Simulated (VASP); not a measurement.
# AlAg2 in VASP: further runs

Runs on AlAg2. Level: PBE. Tasks: single point.

All numbers are computed with VASP 6.6.1; they aren't measurements. Logs are shortened: lines on timing, memory, paths and dates and some standing lists are left out, and cuts for length are marked.

## (1) The cell of the first run

The cell holds a sheet with vacuum, 3 atoms: a = 2.781 Å, b = 2.781 Å, c = 31.099 Å, α = 90.00°, β = 90.00°, γ = 120.00°.

The cell was built from a structure type or drawn by symmetry, and may not be a known phase.

## (2) Single point, PBE

File INCAR:

```
PREC = Accurate
ENCUT = 400
EDIFF = 1E-6
ISMEAR = 0
SIGMA = 0.1
LREAL = F
LASPH = T
NELM = 120
ALGO = Normal
ISIF = 2
LWAVE = F
LCHARG = F
LDIPOL = T
IDIPOL = 3
DIPOL = 0.5 0.5 0.297
GGA = PE
NBANDS = 20
GGA_COMPAT = F
NELMDL = -8
```

File KPOINTS:

```
regular mesh
0
Gamma
  6 6 1
```

File POSCAR:

```
AlAg2
1.0
    2.7810219343     -0.0000001859      0.0000000000
   -1.3905108062      2.4084357365      0.0000000000
    0.0000000000      0.0000000000     31.0991101600
Al Ag
1 2
Direct
    0.6666666667      0.3333333333      0.2999440844
    0.6666666667      0.3333333333      0.2152551448
    0.3333333333      0.6666666667      0.3753475903
```

Potentials or basis: VASP PAW PBE potentials, release 64 (Al, Ag).

The run is started by

```console
$ cat potpaw_PBE.64/Al/POTCAR potpaw_PBE.64/Ag/POTCAR > POTCAR
$ mpirun -np 1 vasp_std > vasp.out
```

OUTCAR:

```text
PREC = Accurate
   ENCUT = 400
   EDIFF = 1E-6
   ISMEAR = 0
   LREAL = F
   LASPH = T
   NELM = 120
   ISIF = 2
   GGA = PE
   NELMDL = -8

 ion  position               nearest neighbor table
   1  0.667  0.333  0.300-   2 2.63   3 2.84   3 2.84   3 2.84
   2  0.667  0.333  0.215-   1 2.63
   3  0.333  0.667  0.375-   1 2.84   1 2.84   1 2.84

  LATTYP: Found a hexagonal cell.
 ALAT       =     2.7810219343
 C/A-ratio  =    11.1826195171

  Lattice vectors:

 A1 = (   2.7810219343,  -0.0000001859,   0.0000000000)
 A2 = (  -1.3905108062,   2.4084357365,   0.0000000000)
 A3 = (   0.0000000000,   0.0000000000,  31.0991101600)

Analysis of symmetry for initial positions (statically):
=====================================================================
 Subroutine PRICEL returns:
 Original cell was already a primitive cell.

 Routine SETGRP: Setting up the symmetry group for a
 hexagonal supercell.

 Subroutine GETGRP returns: Found  6 space group operations
 (whereof  6 operations were pure point group operations)
 out of a pool of 24 trial point group operations.

The static configuration has the point symmetry C_3v.

Analysis of symmetry for dynamics (positions and initial velocities):
=====================================================================
 Subroutine PRICEL returns:
 Original cell was already a primitive cell.

 Routine SETGRP: Setting up the symmetry group for a
 hexagonal supercell.

 Subroutine GETGRP returns: Found  6 space group operations
 (whereof  6 operations were pure point group operations)
 out of a pool of 24 trial point group operations.

The dynamic configuration has the point symmetry C_3v.

 Subroutine INISYM returns: Found  6 space group operations
 (whereof  6 operations are pure point group operations),
 and found     1 'primitive' translations

----------------------------------------------------------------------------------------

                                     Primitive cell

  volume of cell :     208.2991

  direct lattice vectors                    reciprocal lattice vectors
     2.781021934 -0.000000186  0.000000000     0.359580062  0.207603613  0.000000000
    -1.390510806  2.408435736  0.000000000     0.000000028  0.415207275  0.000000000
     0.000000000  0.000000000 31.099110160     0.000000000  0.000000000  0.032155261

  length of vectors
     2.781021934  2.781021934 31.099110160     0.415207275  0.415207275  0.032155261

  position of ions in fractional coordinates (direct lattice)
     0.666666667  0.333333333  0.299944084
     0.666666667  0.333333333  0.215255145
     0.333333333  0.666666667  0.375347590

  ion indices of the primitive-cell ions
   primitive index   ion index
                 1           1
                 2           2
                 3           3

----------------------------------------------------------------------------------------

 KPOINTS: regular mesh

Automatic generation of k-mesh.
 Grid dimensions read from file:
 generate k-points for:    6    6    1

 Generating k-lattice:

  Cartesian coordinates                     Fractional coordinates (reciprocal lattice)
     0.059930010  0.034600602  0.000000000     0.166666667  0.000000000  0.000000000
     0.000000005  0.069201212  0.000000000     0.000000000  0.166666667  0.000000000
     0.000000000  0.000000000  0.032155261     0.000000000  0.000000000  1.000000000

  Length of vectors
     0.069201212  0.069201212  0.032155261

  Shift w.r.t. Gamma in fractional coordinates (k-lattice)
     0.000000000  0.000000000  0.000000000

 Subroutine IBZKPT returns following result:
 ===========================================

 Found      7 irreducible k-points:

 Following reciprocal coordinates:
            Coordinates               Weight
  0.000000  0.000000  0.000000      1.000000
  0.166667  0.000000  0.000000      6.000000
  0.333333  0.000000  0.000000      6.000000
  0.500000  0.000000  0.000000      3.000000
  0.166667  0.166667  0.000000      6.000000
  0.333333  0.166667  0.000000     12.000000
  0.333333  0.333333  0.000000      2.000000
   k-points           NKPTS =      7   k-points in BZ     NKDIM =      7   number of bands    NBANDS=     20
   number of dos      NEDOS =    301   number of ions     NIONS =      3
   total plane-waves  NPLWV =  68040
   dimension x,y,z NGX =    18 NGY =   18 NGZ =  210
   dimension x,y,z NGXF=    36 NGYF=   36 NGZF=  420
   ions per type =               1   2
   NGX,Y,Z   is equivalent  to a cutoff of  10.76, 10.76, 11.23 a.u.
   NGXF,Y,Z  is equivalent  to a cutoff of  21.52, 21.52, 22.45 a.u.
 SYSTEM =  unknown system
   PREC   = accura    normal or accurate (medium, high low for compatibility)
   ISTART =      0    job   : 0-new  1-cont  2-samecut
   ICHARG =      2    charge: 1-file 2-atom 10-const
   ISPIN  =      1    spin polarized calculation?
   LNONCOLLINEAR =      F non collinear calculations
   LSORBIT =      F    spin-orbit coupling
   LASPH  =      T    aspherical Exc in radial PAW
   ENCUT  =  400.0 eV  29.40 Ry    5.42 a.u.   4.54  4.54 50.71*2*pi/ulx,y,z
   NELM   =    120;   NELMIN=  2; NELMDL= -8     # of ELM steps
   EDIFF  = 0.1E-05   stopping-criterion for ELM
   LREAL  =      F    real-space projection
   EDIFFG = 0.1E-04   stopping-criterion for IOM
   NSW    =      0    number of steps for IOM
   IBRION =     -1    ionic relax: 0-MD 1-quasi-New 2-CG
   NFREE  =      0    steps in history (QN), initial steepest desc. (CG)
   ISIF   =      2    stress and relaxation
   ISYM   =      2    0-nonsym 1-usesym 2-fastsym
   POTIM  = 0.5000    time-step for ionic-motion
   TEBEG  =    0.0;   TEEND  =   0.0 temperature during run
   PSTRESS=    0.0 pullay stress
   NELECT =      25.0000    total number of electrons
   NUPDOWN=      -1.0000    fix difference up-down
   EMIN   =  10.00;   EMAX   =-10.00  energy-range for DOS
   EFERMI =   0.00;   METHOD = LEGACY
   ISMEAR =     0;   SIGMA  =   0.10  broadening in eV -4-tet -1-fermi 0-gaus
   EFERMI_NEDOS =   21; number of points for ismear=-14 and -15
   IALGO  =     38    algorithm
   IMIX   =      4    mixing-type and parameters
     AMIX     =   0.40;   BMIX     =  1.00
     AMIX_MAG =   1.60;   BMIX_MAG =  1.00
  volume/ion in A,a.u.               =      69.43       468.56
  Fermi-wavevector in a.u.,A,eV,Ry     =   0.807531  1.526012  8.872438  0.652106
  Thomas-Fermi vector in A             =   1.916167
   LORBIT       =      0    0 simple, 1 ext, 2 COOP (PROOUT), +10 PAW based schemes
   GGA     = PE    functional components
   LHFCALC =     F    Hartree Fock is set to
   AEXX    =    0.0000 exact exchange contribution
   IVDW    =     0    specifies the selected vdW correction
   LEPSILON=     F    determine dielectric tensor
   LRPA    =     F    only Hartree local field effects (RPA)
 non-spin polarized calculation
 Gauss-broadening in eV      SIGMA  =   0.10
  energy-cutoff  :      400.00
  volume of cell :      208.30
 maximum number of plane-waves:      3840
   NGX =  9   NGY =  9   NGZ =101

 dipolmoment           0.000000      0.000000     -0.000000 electrons x Angstroem

 number of electron      24.9999984 magnetization

 dipolmoment           0.000000      0.000000      0.006771 electrons x Angstroem

 Free energy of the ion-electron system (eV)
  ---------------------------------------------------
  ext. energy  EPLUGINS =         0.00000000
  ---------------------------------------------------
  free energy    TOTEN  =        -8.13152720 eV

  energy without entropy =       -8.10314500  energy(sigma->0) =       -8.11733610

 E-fermi :  -1.2978     XC(G=0):  -3.3541

 val. band max:       -1.3258403583   @ k =   0.3333   0.1667   0.0000
 cond. band min:      -1.2627121919   @ k =   0.1667   0.0000   0.0000
 fundamental gap:      0.0631281663
 Fermi energy:        -1.2977981709

 k-point     1 :       0.0000    0.0000    0.0000
  band No.  band energies     occupation
      1     -11.1038      2.00000
      2      -8.3450      2.00000
      3      -7.9991      2.00000
      4      -6.8786      2.00000
      5      -6.3279      2.00000
      6      -6.3279      2.00000
[... 12 lines left out ...]
     19       3.7085      0.00000
     20       4.4506      0.00000

 k-point     2 :       0.1667    0.0000    0.0000
  band No.  band energies     occupation
      1     -10.4374      2.00000
      2      -7.6480      2.00000
      3      -7.4699      2.00000
      4      -6.6904      2.00000
      5      -6.4877      2.00000
      6      -6.4661      2.00000
[... 12 lines left out ...]
     19       4.4080      0.00000
     20       5.1811      0.00000

 k-point     3 :       0.3333    0.0000    0.0000
  band No.  band energies     occupation
      1      -8.6881      2.00000
      2      -7.6026      2.00000
      3      -7.5440      2.00000
      4      -6.8414      2.00000
      5      -6.3938      2.00000
      6      -6.0749      2.00000
[... 12 lines left out ...]
     19       6.0260      0.00000
     20       6.4319      0.00000

 k-point     4 :       0.5000    0.0000    0.0000
  band No.  band energies     occupation
      1      -7.9070      2.00000
      2      -7.8510      2.00000
      3      -7.4136      2.00000
      4      -7.1252      2.00000
      5      -6.2130      2.00000
      6      -5.9421      2.00000
[... 12 lines left out ...]
     19       6.9500      0.00000
     20       7.3580      0.00000

 k-point     5 :       0.1667    0.1667    0.0000
  band No.  band energies     occupation
      1      -9.2036      2.00000
      2      -6.8983      2.00000
      3      -6.8490      2.00000
      4      -6.7866      2.00000
      5      -6.7561      2.00000
      6      -6.5747      2.00000
[... 12 lines left out ...]
     19       5.3237      0.00000
     20       5.7866      0.00000

 k-point     6 :       0.3333    0.1667    0.0000
  band No.  band energies     occupation
      1      -7.5566      2.00000
      2      -7.2840      2.00000
      3      -7.2417      2.00000
      4      -6.8904      2.00000
      5      -6.2555      2.00000
      6      -5.9722      2.00000
[... 12 lines left out ...]
     19       6.3726      0.00000
     20       7.5973      0.00000

 k-point     7 :       0.3333    0.3333    0.0000
  band No.  band energies     occupation
      1      -6.8322      2.00000
      2      -6.6821      2.00000
      3      -6.5168      2.00000
      4      -6.4605      2.00000
      5      -6.2478      2.00000
      6      -6.2467      2.00000
[... 12 lines left out ...]
     19       5.3253      0.00000
     20       6.6706      0.00000

------------------------ aborting loop because EDIFF is reached ----------------------------------------

 vacuum level on the upper side and lower side of the slab       (xc-potential included)         0.075        -0.148

  FORCE on cell =-STRESS in cart. coord.  units (eV):
  Direction    XX          YY          ZZ          XY          YZ          ZX
  --------------------------------------------------------------------------------------
  -------------------------------------------------------------------------------------
  Total        1.1126691      1.1126691      1.5057363     -0.0000000     -0.0000000      0.0000000
  in kB        8.5583328      8.5583328     11.5816941     -0.0000000     -0.0000000      0.0000000
  external PRESSURE =       9.5661199 kB  Pullay stress =       0.0000000 kB

 VOLUME and BASIS-vectors are now :
 -----------------------------------------------------------------------------
  energy-cutoff  :      400.00
  volume of cell :      208.30
      direct lattice vectors                 reciprocal lattice vectors
     2.781021934 -0.000000186  0.000000000     0.359580062  0.207603613  0.000000000
    -1.390510806  2.408435736  0.000000000     0.000000028  0.415207275  0.000000000
     0.000000000  0.000000000 31.099110160     0.000000000  0.000000000  0.032155261

 POSITION                                       TOTAL-FORCE (eV/Angst)
 -----------------------------------------------------------------------------------
      1.39051      0.80281      9.32799        -0.000000     -0.000000      0.176516
      1.39051      0.80281      6.69424         0.000000      0.000000     -0.405208
      0.00000      1.60562     11.67298        -0.000000     -0.000000      0.228692
 -----------------------------------------------------------------------------------
    total drift:                               -0.000000     -0.000000     -0.000007

  FREE ENERGIE OF THE ION-ELECTRON SYSTEM (eV)
  ---------------------------------------------------
  free  energy   TOTEN  =        -8.1315271964 eV

  energy  without entropy=       -8.1031450013  energy(sigma->0) =       -8.11733610

 vacuum level on the upper side and lower side of the slab         3.279         3.094
```

Run time: 77 s. Hardware: 1 thread of Intel Xeon 8259CL, shared host; peak memory 0.24 GiB.

What came out:

```
Free energy            : -8.1315 eV
Largest force          : 0.405 eV/Å
Band gap on the k mesh : zero (an odd number of electrons rules out a gap without spin polarisation)
```

Forces on the atoms (eV/Å):
```
Al   0.000  0.000  0.177
Ag   0.000  0.000 -0.405
Ag   0.000  0.000  0.229
```

Caveat: the k points lie up to 0.43 Å⁻¹ apart, too coarse for converged energies and pressures of a metal.

## (3) Single point, PBE

This run uses another cell than the first one.

File INCAR:

```
PREC = Accurate
ENCUT = 400
EDIFF = 1E-6
ISMEAR = 0
SIGMA = 0.1
LREAL = False
LASPH = True
NELM = 120
ALGO = Normal
ISIF = 2
LWAVE = False
LCHARG = False
LDIPOL = True
IDIPOL = 3
DIPOL = 0.5 0.5 0.273
GGA = PE
NBANDS = 20
GGA_COMPAT = False
NELMDL = -8
```

File KPOINTS:

```
Automatic mesh
0
Gamma
  6 6 1
```

File POSCAR:

```
AlAg2
1.0
    2.7680372220     -0.0000001850      0.0000000000
   -1.3840184508      2.3971906454      0.0000000000
    0.0000000000      0.0000000000     33.7574651968
Al Ag
1 2
Direct
    0.6666666667      0.3333333333      0.2770025446
    0.6666666667      0.3333333333      0.1891709447
    0.3333333333      0.6666666667      0.3542439645
```

Potentials or basis: VASP PAW PBE potentials, release 64 (Al, Ag).

The run is started by

```console
$ cat potpaw_PBE.64/Al/POTCAR potpaw_PBE.64/Ag/POTCAR > POTCAR
$ mpirun -np 1 vasp_std > vasp.out
```

Run time: 78 s. Hardware: 1 thread of Intel Xeon 8259CL, shared host; peak memory 0.25 GiB.

The run converged. Its results:

| Item | Value |
| --- | --- |
| Free energy | -8.2214 eV |
| Largest force | 0.007 eV/Å |
| Band gap on the k mesh | zero (an odd number of electrons rules out a gap without spin polarisation) |

Forces on the atoms (eV/Å):
```
Al   0.000  0.000  0.001
Ag   0.000  0.000 -0.007
Ag   0.000  0.000  0.005
```

Levels at points of the mesh, in eV from the Fermi level:
```tsv
k point	band 11	band 12	band 13	band 14	band 15	band 16
(0.00, 0.00, 0.00)	-3.43	-3.43	-3.31	-1.22	1.45	4.26
(0.50, 0.00, 0.00)	-2.68	-2.01	0.85	1.36	3.22	4.57
```

Caveat: the k points lie up to 0.44 Å⁻¹ apart, too coarse for converged energies and pressures of a metal.

## (4) Single point, PBE

This run uses another cell than the first one.

File INCAR:

```
  ALGO = Normal
  DIPOL = 0.5 0.5 0.513
  EDIFF = 1E-6
  ENCUT = 400
  GGA = PE
  GGA_COMPAT = False
  IDIPOL = 3
  ISIF = 2
  ISMEAR = 0
  LASPH = True
  LCHARG = False
  LDIPOL = True
  LREAL = False
  LWAVE = False
  NBANDS = 20
  NELM = 120
  NELMDL = -8
  PREC = Accurate
  SIGMA = 0.1
```

File KPOINTS:

```
k-points
0
Gamma
  6 6 1
```

File POSCAR:

```
AlAg2
1.0
    4.2757785700      0.0000000000      0.0000000000
   -2.1378887900      3.7029325900      0.0000000000
    0.0000000000      0.0000000000     18.0000000000
Al Ag
1 2
Direct
    0.6666666700      0.3333333300      0.5386229800
    0.6666666700      0.3333333300      0.3986234700
    0.3333333300      0.6666666700      0.6013765300
```

The run is started by

```console
$ cat potpaw_PBE.64/Al/POTCAR potpaw_PBE.64/Ag/POTCAR > POTCAR
$ mpirun -np 1 vasp_std > vasp.out
```

Run time: 95 s. Hardware: 1 thread of Intel Xeon 8259CL, shared host; peak memory 0.29 GiB.

It converged, with:

* Free energy: -6.3712 eV
* Largest force: 0.455 eV/Å
* Band gap on the k mesh: zero (an odd number of electrons rules out a gap without spin polarisation)

Forces on the atoms (eV/Å):
```
Al   0.000  0.000  0.120
Ag   0.000  0.000  0.335
Ag   0.000  0.000 -0.455
```

Levels at points of the mesh, in eV from the Fermi level:
| k point | band 9 | band 10 | band 11 | band 12 | band 13 | band 14 | band 15 | band 16 |
| --- | --- | --- | --- | --- | --- | --- | --- | --- |
| (0.00, 0.00, 0.00) | -3.48 | -3.29 | -3.29 | -1.98 | 0.40 | 2.72 | 3.77 | 4.09 |
| (0.50, 0.00, 0.00) | -3.38 | -3.13 | -2.62 | -1.69 | -0.05 | 1.85 | 2.31 | 2.52 |

## (5) Single point, PBE

This run uses another cell than the first one.

File INCAR:

```
SYSTEM = AlAg2
ALGO = Normal ; DIPOL = 0.5 0.5 0.513
EDIFF = 1E-6 ; ENCUT = 400
GGA = PE ; GGA_COMPAT = .FALSE.
IDIPOL = 3 ; ISIF = 2
ISMEAR = 0 ; LASPH = .TRUE.
LCHARG = .FALSE. ; LDIPOL = .TRUE.
LREAL = .FALSE. ; LWAVE = .FALSE.
NBANDS = 20 ; NELM = 120
NELMDL = -8 ; PREC = Accurate
SIGMA = 0.1
```

File KPOINTS:

```
k-points
0
G
  6 6 1
  0 0 0
```

POSCAR is that of step 4.

The run is started by

```console
$ cat potpaw_PBE.64/Al/POTCAR potpaw_PBE.64/Ag/POTCAR > POTCAR
$ mpirun -np 1 vasp_std > vasp.out
```

Run time: 95 s. Hardware: 1 thread of Intel Xeon 8259CL, shared host; peak memory 0.29 GiB.

The run converged. Its results:

```
Free energy            : -6.3712 eV
Largest force          : 0.455 eV/Å
Band gap on the k mesh : zero (an odd number of electrons rules out a gap without spin polarisation)
```

Forces on the atoms (eV/Å):
```
Al   0.000  0.000  0.120
Ag   0.000  0.000  0.335
Ag   0.000  0.000 -0.455
```

Levels at points of the mesh, in eV from the Fermi level:
```tsv
k point	band 8	band 9	band 10	band 11	band 12	band 13	band 14	band 15	band 16	band 17
(0.00, 0.00, 0.00)	-3.48	-3.48	-3.29	-3.29	-1.98	0.40	2.72	3.77	4.09	4.09
(0.50, 0.00, 0.00)	-3.51	-3.38	-3.13	-2.62	-1.69	-0.05	1.85	2.31	2.52	3.77
```

## (6) Summary

```csv
cell,gap on the mesh (eV),largest force (eV/Å)
"a = 2.781, b = 2.781, c = 31.099 Å, angles 90.0, 90.0, 120.0°, 3 atoms, atomic positions A",none,0.41
"a = 2.768, b = 2.768, c = 33.757 Å, angles 90.0, 90.0, 120.0°, 3 atoms, atomic positions B",none,0.01
"a = 4.276, b = 4.276, c = 18.000 Å, angles 90.0, 90.0, 120.0°, 3 atoms, atomic positions C",none,0.45
```

Alike in all rows: task single point; level PBE; potentials or basis VASP PAW PBE potentials, release 64 (Al, Ag); no spin polarisation; k mesh 6 × 6 × 1; cutoff (eV) 400; smearing gaussian 0.1 eV.

Caveats: some runs use coarse meshes.

Total energies depend on the potentials used, so only differences within one code and one set of settings carry meaning.
